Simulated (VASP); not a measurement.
**Si15SnC15 (a cell with a defect): single point with PBE**

The system is Si15SnC15 (a cell with a defect).

```
Si Sn C
1.0
    -4.37971    4.37971   -4.37971
     4.37971    4.37971    4.37971
     4.37971   -4.37971   -4.37971
Si Sn C
15 1 15
Cartesian
  3.3204 -3.1691 -3.3171
  3.1509 -1.1311 -1.0433
  3.2634 1.0554 1.0155
  3.4477 3.1888 3.2108
  1.0346 -1.1303 -3.1232
  1.1284 3.3782 1.2025
  5.4819 1.1444 -1.0878
  -1.0146 1.0599 -3.2623
  -1.2030 3.3792 -1.1258
  3.3204 1.0724 -3.3141
  3.4031 3.3402 -1.1181
  -3.2149 3.1877 -3.4550
  1.0919 1.1390 -5.4773
  1.1205 3.3406 -3.3970
  1.1307 5.3410 -1.1290
  0.8066 1.4616 -0.8020
  4.3384 -2.1173 -2.1356
  4.3291 0.0253 -0.1378
  4.3705 1.9453 2.1608
  2.1358 -2.1111 -4.3251
  1.0387 -0.5349 -1.0750
  2.3694 2.4388 0.1475
  2.3070 4.4113 2.3309
  0.1412 0.0241 -4.3205
  -0.1460 2.4405 -2.3631
  0.0119 4.3323 -0.0093
  4.4076 2.1994 -2.2644
  -2.1545 1.9601 -4.3795
  -2.3356 4.4079 -2.3148
  2.2650 2.1963 -4.4008
  2.2820 4.3570 -2.2780
```

| Quantity | Value |
| --- | --- |
| Program | VASP 6.6.1 |
| Task | single point |
| Functional | PBE |
| Potentials or basis | VASP PAW PBE potentials, release 64 (Si, Sn_d, C) |
| Cutoff | 520 eV |
| k mesh | 1 × 1 × 1 |
| Occupations | fermi-dirac, width 0.01 eV |
| Spin | no spin polarisation |

* Pressure: 4.8 GPa
* Largest force: 0.039 eV/Å
* Band gap on the k mesh: 0.86 eV

Forces in eV/Å, atoms in the order of the input:
```
Si  -0.012  0.013  0.010
Si   0.010 -0.018  0.000
Si  -0.009 -0.005 -0.019
Si   0.000  0.005 -0.006
Si   0.006 -0.024 -0.019
Si  -0.015 -0.016  0.012
Si   0.004  0.016  0.020
Si   0.013  0.001  0.002
Si  -0.018 -0.010  0.024
Si   0.006  0.016 -0.009
Si   0.002  0.006  0.015
Si   0.014  0.015 -0.024
Si  -0.014  0.015 -0.009
Si  -0.009  0.008 -0.008
Si   0.014  0.034 -0.014
Sn   0.017 -0.004 -0.029
C   -0.010  0.006  0.007
C    0.024 -0.001 -0.006
C   -0.017  0.009  0.010
C   -0.011  0.002  0.010
C    0.023  0.019  0.005
C   -0.005 -0.028 -0.006
C    0.009  0.002 -0.014
C    0.012 -0.002 -0.011
C    0.004 -0.031  0.009
C   -0.011  0.002  0.010
C   -0.028  0.000  0.003
C   -0.001 -0.023  0.004
C    0.014  0.001 -0.004
C   -0.004 -0.003  0.030
C   -0.006 -0.005  0.007
```

Stress tensor (GPa, compression positive):
```
 0.14 -2.24  1.51
-2.24 14.69  2.50
 1.51  2.50 -0.50
```

Levels at points of the mesh, in eV from the valence-band top:
| k point | band 64 | band 65 | band 66 | band 67 | band 68 | band 69 | band 70 | band 71 |
| --- | --- | --- | --- | --- | --- | --- | --- | --- |
| (0.00, 0.00, 0.00) | -0.98 | -0.85 | -0.58 | 0.00 | 0.86 | 1.50 | 1.63 | 1.87 |

Run time: 2.5 min on 1 thread of Intel Xeon 8259CL (shared host), peak memory 0.4 GiB.

Caveat: the k points lie up to 1.01 Å⁻¹ apart; spin-orbit coupling is left out, which moves the levels of the heavy elements.
